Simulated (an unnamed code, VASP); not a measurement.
Hf2Sc: VASP beside the unnamed code

```
Hf Sc
1.0
     3.19427    0.00000    0.00000
    -1.59713    2.76632    0.00000
     0.00000    0.00000   12.42440
Hf Sc
4 2
Direct
  0.33333 0.66667 0.62750
  0.66667 0.33333 0.12750
  0.33333 0.66667 0.87250
  0.66667 0.33333 0.37250
  0.33333 0.66667 0.25000
  0.66667 0.33333 0.75000
```

Alike in both runs: task relaxation of cell and atoms; functional PBE; k mesh 6 × 6 × 2; occupations gaussian, width 0.1 eV; no spin polarisation.

|  | VASP | unnamed code |
| --- | --- | --- |
| version | VASP 6.6.1 | unnamed code |
| potentials or method | VASP PAW PBE potentials, release 64 (Hf_pv, Sc_sv), cutoff 600 eV | scalar-relativistic, plane waves, PAW |
| valence electrons in the cell | 62 | 126 |

|  | VASP | unnamed code | unnamed code less VASP |
| --- | --- | --- | --- |
| gap on the k mesh at the Fermi level, each at its own relaxed structure (eV) | none | none | - |
| relaxed volume (Å³/atom) | 22.99 | 23.05 | +0.059 |
| relaxed cell length with the largest relative difference (Å) | 3.219 | 3.224 | +0.0050 |

A gap of «none» marks a metal or a gap that the smearing closes. VASP's potentials hold 62 valence electrons a cell and the unnamed code's 126, so a difference there can come from the potentials and not from the codes.

The k mesh is coarse, so the values compare programs but aren't converged. Spin-orbit coupling is off throughout. Noted on VASP's run: the volume moved by over 15 %.

Time and hardware:

- unnamed code: 98 s of wall time on 1 thread of an Arm Neoverse V2, started by `dft run input.yaml --threads 1 --pin off --max-ram 2560MiB --backend cpu --events-out ev --progress --plain --runs-dir out`.

Each run was timed once on a shared host, so it is rough. The unnamed code's time covers its whole relaxation, of 11 steps. The unnamed code was a development build. These times show the scale of the cost.
